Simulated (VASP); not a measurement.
# TmI4 in VASP: notebook

The runs below take TmI4 through relaxation of cell and atoms, single point, with PBE.

Program: VASP 6.6.1. These are calculated values, not measurements. Logs are shortened: lines on timing, memory, paths and dates and some standing lists are left out, and cuts for length are marked.

**1. The cell of the first run**

The structure is tetragonal, space group I4/mmm (No. 139). The conventional cell has a = 5.564 Å, b = 5.564 Å, c = 13.472 Å, α = 90.00°, β = 90.00°, γ = 90.00°. Tm (site symmetry 4/mmm) has 18 I at 4.25 to 5.12 Å and 4 Tm at 5.56 Å within 5.6 Å. I (site symmetry 4mm) has 5 I at 3.23 to 3.29 Å and 4 Tm at 4.25 Å within 4.3 Å. Within 4.4 Å of I (site symmetry -4m2) lie 8 I at 3.29 to 3.93 Å and 4 Tm at 4.37 Å.

The cell was generated, and may not be a known phase.

**2. Relaxation of cell and atoms, PBE**

INCAR

```
SYSTEM = TmI4
PREC = Accurate ; ENCUT = 500
EDIFF = 1E-7 ; ISMEAR = 0
SIGMA = 0.2 ; LREAL = .FALSE.
LASPH = .TRUE. ; NELM = 200
ALGO = Normal ; ISIF = 3
LWAVE = .FALSE. ; LCHARG = .FALSE.
GGA = PE ; IBRION = 2
NSW = 36 ; EDIFFG = -0.08
GGA_COMPAT = .FALSE. ; NELMIN = 4
LMAXMIX = 6
```

KPOINTS

```
regular mesh
0
G
  4 4 4
  0 0 0
```

POSCAR

```
TmI4
1.0
   -2.7820970000      2.7820970000      6.7359329600
    2.7820970000     -2.7820970000      6.7359329600
    2.7820970000      2.7820970000     -6.7359329600
Tm I
1 4
Direct
    0.0000000000      0.0000000000      0.0000000000
    0.3800000000      0.3800000000      0.0000000000
    0.6200000000      0.6200000000      0.0000000000
    0.7500000000      0.2500000000      0.5000000000
    0.2500000000      0.7500000000      0.5000000000
```

Potentials or basis: VASP PAW PBE potentials, release 64 (Tm_3, I), 4f in core.

Started as:

```
$ cat potpaw_PBE.64/Tm_3/POTCAR potpaw_PBE.64/I/POTCAR > POTCAR
$ mpirun -np 1 vasp_std > vasp.out
```

OUTCAR:

```text
SYSTEM = TmI4
   PREC = Accurate
   ENCUT = 500
   EDIFF = 1E-7
   ISMEAR = 0
   LREAL = .FALSE.
   LASPH = .TRUE.
   NELM = 200
   ISIF = 3
   GGA = PE
   IBRION = 2
   NSW = 36
   EDIFFG = -0.08
   NELMIN = 4

 ion  position               nearest neighbor table
   1  0.000  0.000  0.000-
   2  0.380  0.380  0.000-   3 3.23   4 3.29   5 3.29   5 3.29   4 3.29
   3  0.620  0.620  0.000-   2 3.23   4 3.29   5 3.29   4 3.29   5 3.29
   4  0.750  0.250  0.500-   2 3.29   3 3.29   2 3.29   3 3.29
   5  0.250  0.750  0.500-   2 3.29   3 3.29   2 3.29   3 3.29

  LATTYP: Found a body centered tetragonal cell.
 ALAT       =     5.5641940000
 C/A-ratio  =     2.4211711382

  Lattice vectors:

 A1 = (  -2.7820970000,   2.7820970000,   6.7359329600)
 A2 = (   2.7820970000,  -2.7820970000,   6.7359329600)
 A3 = (   2.7820970000,   2.7820970000,  -6.7359329600)

Analysis of symmetry for initial positions (statically):
=====================================================================
 Subroutine PRICEL returns:
 Original cell was already a primitive cell.

 Routine SETGRP: Setting up the symmetry group for a
 body centered tetragonal supercell.

 Subroutine GETGRP returns: Found 16 space group operations
 (whereof 16 operations were pure point group operations)
 out of a pool of 16 trial point group operations.

The static configuration has the point symmetry D_4h.

Analysis of symmetry for dynamics (positions and initial velocities):
=====================================================================
 Subroutine PRICEL returns:
 Original cell was already a primitive cell.

 Routine SETGRP: Setting up the symmetry group for a
 body centered tetragonal supercell.

 Subroutine GETGRP returns: Found 16 space group operations
 (whereof 16 operations were pure point group operations)
 out of a pool of 16 trial point group operations.

The dynamic configuration has the point symmetry D_4h.

 Subroutine INISYM returns: Found 16 space group operations
 (whereof 16 operations are pure point group operations),
 and found     1 'primitive' translations

----------------------------------------------------------------------------------------

                                     Primitive cell

  volume of cell :     208.5462

[... 69 lines left out ...]
   ions per type =               1   4
   NGX,Y,Z   is equivalent  to a cutoff of  12.79, 12.79, 12.79 a.u.
   NGXF,Y,Z  is equivalent  to a cutoff of  25.57, 25.57, 25.57 a.u.
 SYSTEM =  TmI4
   PREC   = accura    normal or accurate (medium, high low for compatibility)
   ISTART =      0    job   : 0-new  1-cont  2-samecut
   ICHARG =      2    charge: 1-file 2-atom 10-const
   ISPIN  =      1    spin polarized calculation?
   LNONCOLLINEAR =      F non collinear calculations
   LSORBIT =      F    spin-orbit coupling
   LASPH  =      T    aspherical Exc in radial PAW
   ENCUT  =  500.0 eV  36.75 Ry    6.06 a.u.  14.22 14.22 14.22*2*pi/ulx,y,z
   NELM   =    200;   NELMIN=  4; NELMDL= -5     # of ELM steps
   EDIFF  = 0.1E-06   stopping-criterion for ELM
   LREAL  =      F    real-space projection
   EDIFFG = -.8E-01   stopping-criterion for IOM
   NSW    =     36    number of steps for IOM
   IBRION =      2    ionic relax: 0-MD 1-quasi-New 2-CG
   NFREE  =      1    steps in history (QN), initial steepest desc. (CG)
   ISIF   =      3    stress and relaxation
   ISYM   =      2    0-nonsym 1-usesym 2-fastsym
   POTIM  = 0.5000    time-step for ionic-motion
   TEBEG  =    0.0;   TEEND  =   0.0 temperature during run
   PSTRESS=    0.0 pullay stress
   NELECT =      37.0000    total number of electrons
   NUPDOWN=      -1.0000    fix difference up-down
   EMIN   =  10.00;   EMAX   =-10.00  energy-range for DOS
   EFERMI =   0.00;   METHOD = LEGACY
   ISMEAR =     0;   SIGMA  =   0.20  broadening in eV -4-tet -1-fermi 0-gaus
   EFERMI_NEDOS =   21; number of points for ismear=-14 and -15
   IALGO  =     38    algorithm
   IMIX   =      4    mixing-type and parameters
     AMIX     =   0.40;   BMIX     =  1.00
     AMIX_MAG =   1.60;   BMIX_MAG =  1.00
  volume/ion in A,a.u.               =      41.71       281.47
  Fermi-wavevector in a.u.,A,eV,Ry     =   0.919901  1.738362 11.513504  0.846219
  Thomas-Fermi vector in A             =   2.045147
   LORBIT       =      0    0 simple, 1 ext, 2 COOP (PROOUT), +10 PAW based schemes
   GGA     = PE    functional components
   LHFCALC =     F    Hartree Fock is set to
   AEXX    =    0.0000 exact exchange contribution
   IVDW    =     0    specifies the selected vdW correction
   LEPSILON=     F    determine dielectric tensor
   LRPA    =     F    only Hartree local field effects (RPA)
 conjugate gradient relaxation of ions
 non-spin polarized calculation
 Gauss-broadening in eV      SIGMA  =   0.20
  energy-cutoff  :      500.00
  volume of cell :      208.55
 maximum number of plane-waves:      5329
 NGX is ok and might be reduce to    60
   NGX = 29   NGY = 29   NGZ = 29

--------------------------------------- Ionic step        1  -------------------------------------------

 number of electron      37.0000000 magnetization

 Free energy of the ion-electron system (eV)
  ---------------------------------------------------
  ext. energy  EPLUGINS =         0.00000000
  ---------------------------------------------------
  free energy    TOTEN  =        -7.58506071 eV

  energy without entropy =       -7.43573241  energy(sigma->0) =       -7.51039656

------------------------ aborting loop because EDIFF is reached ----------------------------------------

  FORCE on cell =-STRESS in cart. coord.  units (eV):
  Direction    XX          YY          ZZ          XY          YZ          ZX
  --------------------------------------------------------------------------------------
  -------------------------------------------------------------------------------------
  Total        1.4784320      1.4784320      0.0260251      0.0000000      0.0000000      0.0000000
  in kB       11.3582038     11.3582038      0.1999408      0.0000000      0.0000000      0.0000000
  external PRESSURE =       7.6387828 kB  Pullay stress =       0.0000000 kB
[... 104 lines left out ...]
--------------------------------------- Ionic step        4  -------------------------------------------

 number of electron      37.0000001 magnetization

 Free energy of the ion-electron system (eV)
  ---------------------------------------------------
  ext. energy  EPLUGINS =         0.00000000
  ---------------------------------------------------
  free energy    TOTEN  =        -7.99429308 eV

  energy without entropy =       -7.86842782  energy(sigma->0) =       -7.93136045

 E-fermi :   2.5707     XC(G=0):  -7.8872

 val. band max:        2.5462697864   @ k =   0.5000   0.2500   0.0000
 cond. band min:       2.5735357061   @ k =   0.5000   0.5000   0.2500
 fundamental gap:      0.0272659197
 Fermi energy:         2.5707362701

 k-point     1 :       0.0000    0.0000    0.0000
  band No.  band energies     occupation
      1     -26.1091      2.00000
      2     -26.1091      2.00000
      3     -26.1015      2.00000
      4     -11.4268      2.00000
      5      -9.4841      2.00000
      6      -9.1540      2.00000
[... 346 lines left out ...]
  FREE ENERGIE OF THE ION-ELECTRON SYSTEM (eV)
  ---------------------------------------------------
  free  energy   TOTEN  =        -7.9942930778 eV

  energy  without entropy=       -7.8684278232  energy(sigma->0) =       -7.93136045

 reached required accuracy - stopping structural energy minimisation
```

Wall time 4.8 min (1 thread of AMD EPYC 9R45 (Zen 5), shared host); peak memory 0.51 GiB.

What came out:

```
Free energy                           : -7.9943 eV
Relaxed volume                        : 46.08 Å³/atom
Relaxed cell                          : a = 7.908 Å, b = 7.908 Å, c = 7.908 Å, α = 136.62°, β = 136.62°, γ = 63.03°
Space group after relaxing (to 0.1 Å) : I4/mmm (No. 139)
Energy gained by relaxing             : 81.8 meV/atom
Ionic steps                           : 4
Pressure after relaxing               : -0.2 GPa
Largest force after relaxing          : 0.031 eV/Å
Band gap on the k mesh                : zero (an odd number of electrons rules out a gap without spin polarisation)
```

Forces in eV/Å, atoms in the order of the input:
```
Tm   0.000  0.000  0.000
I    0.000  0.000  0.031
I    0.000  0.000 -0.031
I    0.000  0.000  0.000
I    0.000  0.000  0.000
```

Step by step:
| step | energy change (eV) | largest force (eV/Å) | pressure (GPa) | volume (Å³) |
| --- | --- | --- | --- | --- |
| 1 | 0.0000 | 1.4032 | 0.76 | 208.55 |
| 2 | -0.1958 | 1.0776 | 0.13 | 214.59 |
| 3 | -0.4082 | 0.1601 | -0.27 | 229.07 |
| 4 | -0.4092 | 0.0311 | -0.23 | 230.39 |

Final structure:
```
CELL_PARAMETERS angstrom
-2.92286 2.92286 6.74193
2.92286 -2.92286 6.74193
2.92286 2.92286 -6.74193
ATOMIC_POSITIONS crystal
Tm 0.00000 0.00000 0.00000
I 0.39782 0.39782 0.00000
I 0.60218 0.60218 0.00000
I 0.75000 0.25000 0.50000
I 0.25000 0.75000 0.50000
```

Caveat: spin-orbit coupling is left out, which moves the levels of the heavy elements; the 4f electrons are frozen in the core, so they carry no moment and show no levels; an odd number of electrons without spin polarisation forces a metal; a magnetic or distorted state may lie lower; the run has no spin polarisation. Spin polarisation is off, so any magnetic state and its effect on volume and gap are missing.

**3. Single point, PBE**

This run uses another cell than the first one, of 63.88 Å³/atom.

INCAR

```
  PREC = Accurate
  ENCUT = 500
  EDIFF = 1E-6
  ISMEAR = 0
  SIGMA = 0.2
  LREAL = F
  LASPH = T
  NELM = 200
  ALGO = Normal
  ISIF = 2
  LWAVE = F
  LCHARG = F
  GGA = PE
  NBANDS = 26
  GGA_COMPAT = F
  LMAXMIX = 6
```

KPOINTS

```
Automatic mesh
0
Gamma
  3 3 3
```

POSCAR

```
TmI4
1.0
    0.0000000000      6.9326707276      7.1678448078
    3.2139553178      0.0000000000      7.1678448078
    3.2139553178      6.9326707276      0.0000000000
Tm I
1 4
Direct
    0.0000000000      0.0000000000      0.0000000000
    0.7125709492      1.0025192576     -0.0025192576
    0.2874290508     -0.0025192576      1.0025192576
    1.0025192576      0.7125709492      0.2874290508
   -0.0025192576      0.2874290508      0.7125709492
```

Potentials or basis: VASP PAW PBE potentials, release 64 (Tm_3, I), 4f in core.

Started as:

```
$ cat potpaw_PBE.64/Tm_3/POTCAR potpaw_PBE.64/I/POTCAR > POTCAR
$ mpirun -np 1 vasp_std > vasp.out
```

Run time: 76 s. Hardware: 1 thread of Intel Xeon 6975P-C (Granite Rapids), shared host; peak memory 0.57 GiB.

It converged, with:

```
Free energy            : -13.9080 eV
Pressure               : 0.1 GPa
Largest force          : 0.005 eV/Å
Band gap on the k mesh : zero (an odd number of electrons rules out a gap without spin polarisation)
```

Forces in eV/Å, atoms in the order of the input:
```
Tm   0.000  0.000  0.000
I    0.000  0.002  0.004
I    0.000 -0.002 -0.004
I    0.000 -0.002  0.004
I    0.000  0.002 -0.004
```

Stress tensor (GPa, compression positive):
```
0.07 0.00 0.00
0.00 0.21 0.00
0.00 0.00 0.17
```

Levels at points of the mesh, in eV from the Fermi level:
```csv
k point,band 14,band 15,band 16,band 17,band 18,band 19,band 20,band 21,band 22,band 23
"(0.00, 0.00, 0.00)",-1.05,-0.98,-0.59,-0.21,-0.15,0.24,2.11,3.47,3.51,3.66
```

Caveat: the k points lie up to 0.39 Å⁻¹ apart, too coarse for converged energies and pressures of a metal; spin-orbit coupling is left out, which moves the levels of the heavy elements; the 4f electrons are frozen in the core, so they carry no moment and show no levels; an odd number of electrons without spin polarisation forces a metal; a magnetic or distorted state may lie lower; the run has no spin polarisation.

The gap in the log of VASP goes by the Fermi energy; the results here count the filled bands.